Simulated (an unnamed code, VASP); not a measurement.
Two plane-wave programs on In3Sb

Contents of INCAR:

```
PREC = Accurate
ENCUT = 520
EDIFF = 1E-7
ISMEAR = 0
SIGMA = 0.1
LREAL = False
LASPH = True
NELM = 80
ALGO = Fast
ISIF = 2
LWAVE = False
LCHARG = False
GGA = PS
NBANDS = 30
```

KPOINTS

```
regular mesh
0
Gamma
  10 10 10
```

File POSCAR:

```
In3Sb
1.0
    4.8839289010      0.0000000000      0.0000000000
    0.0000000000      4.8839289010      0.0000000000
    0.0000000000      0.0000000000      4.8839289010
In Sb
3 1
Direct
    0.5000000000      0.5000000000      0.0000000000
    0.5000000000      0.0000000000      0.5000000000
    0.0000000000      0.5000000000      0.5000000000
    0.0000000000      0.0000000000      0.0000000000
```

Input for the unnamed code:

```yaml
crystal:
  lattice:
    - [4.883928901, 0.0, 0.0]
    - [0.0, 4.883928901, 0.0]
    - [0.0, 0.0, 4.883928901]
  atoms:
    - { symbol: In, position: [0.5, 0.5, 0.0] }
    - { symbol: In, position: [0.5, 0.0, 0.5] }
    - { symbol: In, position: [0.0, 0.5, 0.5] }
    - { symbol: Sb, position: [0.0, 0.0, 0.0] }
basis:
  ecutwfc: 420
kpoints:
  mp_grid: { grid: [10, 10, 10] }
hamiltonian:
  xc: pbesol
scf:
  occupations: { method: gaussian, width: 0.1 }
output:
  forces: true
  stress: true
  eigenvalues: true
```

Alike in both runs: task single point; functional PBEsol; k mesh 10 × 10 × 10; occupations gaussian, width 0.1 eV; no spin polarisation.

|  | VASP | unnamed code |
| --- | --- | --- |
| version | VASP 6.6.1 | unnamed code |
| potentials or method | VASP PAW PBE potentials, release 64 (In_d, Sb) | scalar-relativistic, plane waves, PAW |
| plane-wave cutoff (eV) | 520 | 420 |
| valence electrons in the cell | 44 | 54 |

```csv
,VASP,unnamed code,unnamed code less VASP
gap on the k mesh at the Fermi level (eV),none,none,-
pressure (GPa),-3.5,-3.5,+0.01
```

VASP's potentials were made for PBE, not for PBEsol. A gap of «none» marks a metal or a gap that the smearing closes. VASP's potentials hold 44 valence electrons a cell and the unnamed code's 54, so a difference there can come from the potentials and not from the codes.

Neither program's run includes spin-orbit coupling.

Time and hardware:

|  | unnamed code | VASP |
| --- | --- | --- |
| wall time | 14 s | not given |
| run on | 1 thread | 1 core |
| processor | not recorded | Intel Xeon 8259CL |
| launch command | `dft run input.yaml --threads 1 --pin off --max-ram 1331MiB --backend cpu --events-out ev --progress --plain --runs-dir out` | `mpirun -np 1 vasp_std > vasp.out` |

Each run was timed once on a shared host, so it is rough. A run may also have computed things that aren't shown. The unnamed code was a development build.
